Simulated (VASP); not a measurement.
# Fe (Im-3m) in VASP: a series of runs, part 2 of 2

VASP 6.6.1.

## 3. Single point, BLYP

This run uses another cell than the first one, of 10.97 Å³/atom.

The input, INCAR:

```
SYSTEM = Fe
PREC = Accurate
ENCUT = 600
EDIFF = 1E-6
ISMEAR = -1
SIGMA = 0.1
LREAL = .False.
LASPH = .True.
NELM = 120
ALGO = Normal
ISIF = 2
LWAVE = .False.
LCHARG = .False.
GGA = B5
ALDAX = 1.0
AGGAX = 1.0
AGGAC = 1.0
ALDAC = 0.0
NBANDS = 10
GGA_COMPAT = .False.
```

The input, KPOINTS:

```
Automatic mesh
0
Gamma
  26 26 26
  0 0 0
```

The input, POSCAR:

```
Fe
1.0
   -1.3997115493      1.3997115493      1.3997115493
    1.3997115493     -1.3997115493      1.3997115493
    1.3997115493      1.3997115493     -1.3997115493
Fe
1
Direct
    0.0000000000      0.0000000000      0.0000000000
```

Potentials or basis: VASP PAW PBE potentials, release 64 (Fe).

On the command line:

```bash
$ cat potpaw_PBE.64/Fe/POTCAR > POTCAR
$ mpirun -np 1 vasp_std > vasp.out
```

OUTCAR:

```text
SYSTEM = Fe
   PREC = Accurate
   ENCUT = 600
   EDIFF = 1E-6
   ISMEAR = -1
   LREAL = .False.
   LASPH = .True.
   NELM = 120
   ISIF = 2
   GGA = B5

 ion  position               nearest neighbor table
   1  0.000  0.000  0.000-

  LATTYP: Found a body centered cubic cell.
 ALAT       =     2.7994230986

  Lattice vectors:

 A1 = (  -1.3997115493,   1.3997115493,   1.3997115493)
 A2 = (   1.3997115493,  -1.3997115493,   1.3997115493)
 A3 = (   1.3997115493,   1.3997115493,  -1.3997115493)

Analysis of symmetry for initial positions (statically):
=====================================================================
 Subroutine PRICEL returns:
 Original cell was already a primitive cell.

 Routine SETGRP: Setting up the symmetry group for a
 body centered cubic supercell.

 Subroutine GETGRP returns: Found 48 space group operations
 (whereof 48 operations were pure point group operations)
 out of a pool of 48 trial point group operations.

The static configuration has the point symmetry O_h .

Analysis of symmetry for dynamics (positions and initial velocities):
=====================================================================
 Subroutine PRICEL returns:
 Original cell was already a primitive cell.

 Routine SETGRP: Setting up the symmetry group for a
 body centered cubic supercell.

 Subroutine GETGRP returns: Found 48 space group operations
 (whereof 48 operations were pure point group operations)
 out of a pool of 48 trial point group operations.

The dynamic configuration has the point symmetry O_h .

 Subroutine INISYM returns: Found 48 space group operations
 (whereof 48 operations are pure point group operations),
 and found     1 'primitive' translations

----------------------------------------------------------------------------------------

                                     Primitive cell

  volume of cell :      10.9692

  direct lattice vectors                    reciprocal lattice vectors
    -1.399711549  1.399711549  1.399711549     0.000000000  0.357216457  0.357216457
     1.399711549 -1.399711549  1.399711549     0.357216457  0.000000000  0.357216457
     1.399711549  1.399711549 -1.399711549     0.357216457  0.357216457  0.000000000

  length of vectors
     2.424371519  2.424371519  2.424371519     0.505180358  0.505180358  0.505180358

  position of ions in fractional coordinates (direct lattice)
     0.000000000  0.000000000  0.000000000

  ion indices of the primitive-cell ions
   primitive index   ion index
                 1           1

----------------------------------------------------------------------------------------

 KPOINTS: Automatic mesh

Automatic generation of k-mesh.
 Grid dimensions read from file:
 generate k-points for:   26   26   26

 Generating k-lattice:

  Cartesian coordinates                     Fractional coordinates (reciprocal lattice)
     0.000000000  0.013739094  0.013739094     0.038461538  0.000000000  0.000000000
     0.013739094  0.000000000  0.013739094     0.000000000  0.038461538  0.000000000
     0.013739094  0.013739094  0.000000000     0.000000000  0.000000000  0.038461538

  Length of vectors
     0.019430014  0.019430014  0.019430014

  Shift w.r.t. Gamma in fractional coordinates (k-lattice)
     0.000000000  0.000000000  0.000000000

 Subroutine IBZKPT returns following result:
 ===========================================

 Found    511 irreducible k-points:

 Following reciprocal coordinates:
            Coordinates               Weight
  0.000000  0.000000  0.000000      1.000000
  0.038462  0.000000  0.000000     12.000000
  0.076923  0.000000  0.000000     12.000000
  0.115385  0.000000  0.000000     12.000000
  0.153846  0.000000  0.000000     12.000000
  0.192308  0.000000  0.000000     12.000000
[... 16 lines left out ...]
  0.346154  0.038462  0.000000     48.000000
  0.384615  0.038462  0.000000     48.000000
 [... further k-points ...]
   k-points           NKPTS =    511   k-points in BZ     NKDIM =    511   number of bands    NBANDS=     10
   number of dos      NEDOS =    301   number of ions     NIONS =      1
   total plane-waves  NPLWV =   8000
   dimension x,y,z NGX =    20 NGY =   20 NGZ =   20
   dimension x,y,z NGXF=    40 NGYF=   40 NGZF=   40
   ions per type =               1
   NGX,Y,Z   is equivalent  to a cutoff of  13.71, 13.71, 13.71 a.u.
   NGXF,Y,Z  is equivalent  to a cutoff of  27.43, 27.43, 27.43 a.u.
 SYSTEM =  Fe
   PREC   = accura    normal or accurate (medium, high low for compatibility)
   ISTART =      0    job   : 0-new  1-cont  2-samecut
   ICHARG =      2    charge: 1-file 2-atom 10-const
   ISPIN  =      1    spin polarized calculation?
   LNONCOLLINEAR =      F non collinear calculations
   LSORBIT =      F    spin-orbit coupling
   LASPH  =      T    aspherical Exc in radial PAW
   ENCUT  =  600.0 eV  44.10 Ry    6.64 a.u.   4.84  4.84  4.84*2*pi/ulx,y,z
   NELM   =    120;   NELMIN=  2; NELMDL= -5     # of ELM steps
   EDIFF  = 0.1E-05   stopping-criterion for ELM
   LREAL  =      F    real-space projection
   EDIFFG = 0.1E-04   stopping-criterion for IOM
   NSW    =      0    number of steps for IOM
   IBRION =     -1    ionic relax: 0-MD 1-quasi-New 2-CG
   NFREE  =      0    steps in history (QN), initial steepest desc. (CG)
   ISIF   =      2    stress and relaxation
   ISYM   =      2    0-nonsym 1-usesym 2-fastsym
   POTIM  = 0.5000    time-step for ionic-motion
   TEBEG  =    0.0;   TEEND  =   0.0 temperature during run
   PSTRESS=    0.0 pullay stress
   NELECT =       8.0000    total number of electrons
   NUPDOWN=      -1.0000    fix difference up-down
   EMIN   =  10.00;   EMAX   =-10.00  energy-range for DOS
   EFERMI =   0.00;   METHOD = LEGACY
   ISMEAR =    -1;   SIGMA  =   0.10  broadening in eV -4-tet -1-fermi 0-gaus
   EFERMI_NEDOS =   21; number of points for ismear=-14 and -15
   IALGO  =     38    algorithm
   IMIX   =      4    mixing-type and parameters
     AMIX     =   0.40;   BMIX     =  1.00
     AMIX_MAG =   1.60;   BMIX_MAG =  1.00
  volume/ion in A,a.u.               =      10.97        74.02
  Fermi-wavevector in a.u.,A,eV,Ry     =   1.473600  2.784700 29.545010  2.171497
  Thomas-Fermi vector in A             =   2.588473
   LORBIT       =      0    0 simple, 1 ext, 2 COOP (PROOUT), +10 PAW based schemes
   GGA     = B5    functional components
   LHFCALC =     F    Hartree Fock is set to
   AEXX    =    0.0000 exact exchange contribution
   IVDW    =     0    specifies the selected vdW correction
   LEPSILON=     F    determine dielectric tensor
   LRPA    =     F    only Hartree local field effects (RPA)
 non-spin polarized calculation
  energy-cutoff  :      600.00
  volume of cell :       10.97
 maximum number of plane-waves:       378
   NGX =  9   NGY =  9   NGZ =  9

 number of electron       8.0000003 magnetization

 Free energy of the ion-electron system (eV)
  ---------------------------------------------------
  ext. energy  EPLUGINS =         0.00000000
  ---------------------------------------------------
  free energy    TOTEN  =        -6.74351967 eV

  energy without entropy =       -6.63076412  energy(sigma->0) =       -6.68714190

 E-fermi :   6.7255     XC(G=0): -12.7371

 val. band max:        6.7248560187   @ k =   0.2692   0.2692   0.0385
 cond. band min:       6.7258915863   @ k =   0.3846   0.1923   0.0385
 fundamental gap:      0.0010355676
 Fermi energy:         6.7255072944

 k-point     1 :       0.0000    0.0000    0.0000
  band No.  band energies     occupation
      1      -1.7140      2.00000
      2       5.0252      2.00000
      3       5.0252      2.00000
      4       5.0252      2.00000
      5       6.6993      1.13018
      6       6.6993      1.13017
      7      32.2762      0.00000
      8      32.2762      0.00000
      9      32.2762      0.00000
     10      37.7618      0.00000
[... 287 lines left out ...]
 k-point    24 :       0.3846    0.0385    0.0000
  band No.  band energies     occupation
      1       2.1135      2.00000
      2       3.9263      2.00000
      3       6.0817      1.99681
      4       6.6571      1.32916
      5       6.9781      0.14809
      6       7.8144      0.00004
      7      16.8299      0.00000
      8      25.8515      0.00000
      9      28.0237      0.00000
     10      31.5416      0.00000

 [... further k-points ...]

------------------------ aborting loop because EDIFF is reached ----------------------------------------

  FORCE on cell =-STRESS in cart. coord.  units (eV):
  Direction    XX          YY          ZZ          XY          YZ          ZX
  --------------------------------------------------------------------------------------
  -------------------------------------------------------------------------------------
  Total        0.0059790      0.0059790      0.0059790      0.0000000      0.0000000     -0.0000000
  in kB        0.8733070      0.8733070      0.8733070      0.0000000      0.0000000     -0.0000000
  external PRESSURE =       0.8733070 kB  Pullay stress =       0.0000000 kB

 VOLUME and BASIS-vectors are now :
 -----------------------------------------------------------------------------
  energy-cutoff  :      600.00
  volume of cell :       10.97
      direct lattice vectors                 reciprocal lattice vectors
    -1.399711549  1.399711549  1.399711549     0.000000000  0.357216457  0.357216457
     1.399711549 -1.399711549  1.399711549     0.357216457  0.000000000  0.357216457
     1.399711549  1.399711549 -1.399711549     0.357216457  0.357216457  0.000000000

 POSITION                                       TOTAL-FORCE (eV/Angst)
 -----------------------------------------------------------------------------------
      0.00000      0.00000      0.00000         0.000000      0.000000      0.000000
 -----------------------------------------------------------------------------------
    total drift:                                0.000000     -0.000000      0.000000

  FREE ENERGIE OF THE ION-ELECTRON SYSTEM (eV)
  ---------------------------------------------------
  free  energy   TOTEN  =        -6.7435196739 eV

  energy  without entropy=       -6.6307641228  energy(sigma->0) =       -6.68714190
```

OSZICAR:

```text
N       E                     dE             d eps       ncg     rms          rms(c)
DAV:   1     0.209517518211E+02    0.20952E+02   -0.47441E+03 10558   0.116E+03
DAV:   2    -0.739780754087E+01   -0.28350E+02   -0.27140E+02 10298   0.142E+02
DAV:   3    -0.799471031338E+01   -0.59690E+00   -0.59117E+00 11350   0.256E+01
DAV:   4    -0.799741555606E+01   -0.27052E-02   -0.27047E-02 11100   0.159E+00
DAV:   5    -0.799743578387E+01   -0.20228E-04   -0.20227E-04 11104   0.132E-01    0.106E+01
DAV:   6    -0.686932421326E+01    0.11281E+01   -0.11015E+01 11140   0.510E+01    0.227E+00
DAV:   7    -0.675941187988E+01    0.10991E+00   -0.77957E-01 11198   0.131E+01    0.877E-01
DAV:   8    -0.674645186688E+01    0.12960E-01   -0.12167E-02 15280   0.111E+00    0.325E-01
DAV:   9    -0.674352511997E+01    0.29267E-02   -0.21117E-03 11256   0.371E-01    0.623E-02
DAV:  10    -0.674353182043E+01   -0.67005E-05   -0.12579E-05 11304   0.359E-02    0.274E-02
DAV:  11    -0.674351957629E+01    0.12244E-04   -0.41731E-06  6704   0.141E-02    0.222E-03
DAV:  12    -0.674351967394E+01   -0.97651E-07   -0.91855E-08  5364   0.389E-03
   1 F= -.67435197E+01 E0= -.66871419E+01  d E =-.112756E+00
```

stdout:

```text
POSCAR found type information on POSCAR Fe
 POSCAR found :  1 types and       1 ions
 scaLAPACK will be used
 -----------------------------------------------------------------------------
|                                                                             |
|                                                                             |
|     You enforced a specific xc type in the INCAR file but a different       |
|     I HOPE YOU KNOW WHAT YOU ARE DOING!                                     |
|                                                                             |
 -----------------------------------------------------------------------------

 LDA part: xc-table for (Slater(with rela. corr.)+VWN5), standard interpolation
 POSCAR, INCAR and KPOINTS ok, starting setup
 FFT: planning ... GRIDC
 FFT: planning ... GRID_SOFT
 FFT: planning ... GRID
 WAVECAR not read
 entering main loop
```

It took 47 s on 1 thread of Intel Xeon 8481C, shared host; peak memory 0.18 GiB.

What came out:

* Free energy: -6.7435 eV
* Pressure: 0.1 GPa
* Band gap on the k mesh: zero (bands 4 and 5 overlap by 1.94 eV)

Levels at points of the mesh, in eV from the Fermi level:
| k point | band 2 | band 3 | band 4 | band 5 | band 6 | band 7 |
| --- | --- | --- | --- | --- | --- | --- |
| (0.00, 0.00, 0.00) | -1.70 | -1.70 | -1.70 | -0.03 | -0.03 | 25.55 |
| (0.50, 0.00, 0.00) | -2.90 | -0.06 | 0.20 | 0.74 | 1.26 | 8.22 |
| (0.50, 0.50, 0.50) | -4.30 | 0.97 | 0.97 | 0.97 | 10.38 | 10.38 |

Caveat: the PAW data sets were made with another functional, which shifts forces and pressure a little; the run has no spin polarisation. Spin polarisation is off, so any magnetic state and its effect on volume and gap are missing.

## 4. Single point, BLYP (11.41 Å³/atom)

This run uses another cell than the first one, of 11.41 Å³/atom.

The input, INCAR:

```
SYSTEM = Fe
AGGAC    = 1.0          
AGGAX    = 1.0          
ALDAC    = 0.0          
ALDAX    = 1.0          
ALGO     = Normal         ! electronic algorithm
EDIFF    = 1E-6           ! SCF threshold, eV
ENCUT    = 600            ! plane-wave cutoff, eV
GGA      = B5             ! functional
GGA_COMPAT= .False.      
ISIF     = 2              ! what is computed and relaxed
ISMEAR   = -1             ! smearing method
LASPH    = .True.         ! aspherical terms in the spheres
LCHARG   = .False.        ! write CHGCAR
LREAL    = .False.        ! projectors in reciprocal space
LWAVE    = .False.        ! write WAVECAR
NBANDS   = 10             ! bands
NELM     = 120            ! most SCF steps
PREC     = Accurate       ! precision mode
SIGMA    = 0.1            ! smearing width, eV
```

The input, KPOINTS:

```
k-points
0
Gamma
  26 26 26
  0 0 0
```

The input, POSCAR:

```
Fe
1.0
   -1.4181309188      1.4181309188      1.4181309188
    1.4181309188     -1.4181309188      1.4181309188
    1.4181309188      1.4181309188     -1.4181309188
Fe
1
Direct
    0.0000000000      0.0000000000      0.0000000000
```

On the command line:

```bash
$ cat potpaw_PBE.64/Fe/POTCAR > POTCAR
$ mpirun -np 1 vasp_std > vasp.out
```

Wall time 41 s (1 thread of Intel Xeon 8481C, shared host); peak memory 0.19 GiB.

The run converged. Its results:

| Item | Value |
| --- | --- |
| Free energy | -6.7322 eV |
| Pressure | -8.2 GPa |
| Band gap on the k mesh | zero (bands 4 and 5 overlap by 1.82 eV) |

Levels at points of the mesh, in eV from the Fermi level:
| k point | band 1 | band 2 | band 3 | band 4 | band 5 | band 6 | band 7 | band 8 |
| --- | --- | --- | --- | --- | --- | --- | --- | --- |
| (0.00, 0.00, 0.00) | -8.22 | -1.61 | -1.61 | -1.61 | -0.02 | -0.02 | 25.16 | 25.16 |
| (0.50, 0.00, 0.00) | -4.36 | -2.74 | -0.06 | 0.19 | 0.74 | 1.19 | 7.85 | 18.55 |
| (0.50, 0.50, 0.50) | -4.05 | -4.05 | 0.91 | 0.91 | 0.91 | 10.09 | 10.09 | 10.09 |

Caveat: the cell stands under tension; the PAW data sets were made with another functional, which shifts forces and pressure a little; the run has no spin polarisation.

## 5. Summary

```csv
cell,gap on the mesh (eV),pressure (GPa)
"a = 2.487 Å, angles 109.5°, 1 atom",none,-14.8
"a = 2.424 Å, angles 109.5°, 1 atom",none,0.1
"a = 2.456 Å, angles 109.5°, 1 atom",none,-8.2
```

Alike in all rows: task single point; level BLYP; potentials or basis VASP PAW PBE potentials, release 64 (Fe); no spin polarisation; k mesh 26 × 26 × 26; cutoff (eV) 600; smearing fermi-dirac 0.1 eV.

Caveats: the PAW data sets were made with another functional, which shifts forces and pressure a little; the run has no spin polarisation; the cell stands under tension (at least some runs).

Absolute energies hang on the potentials; compare differences alone.
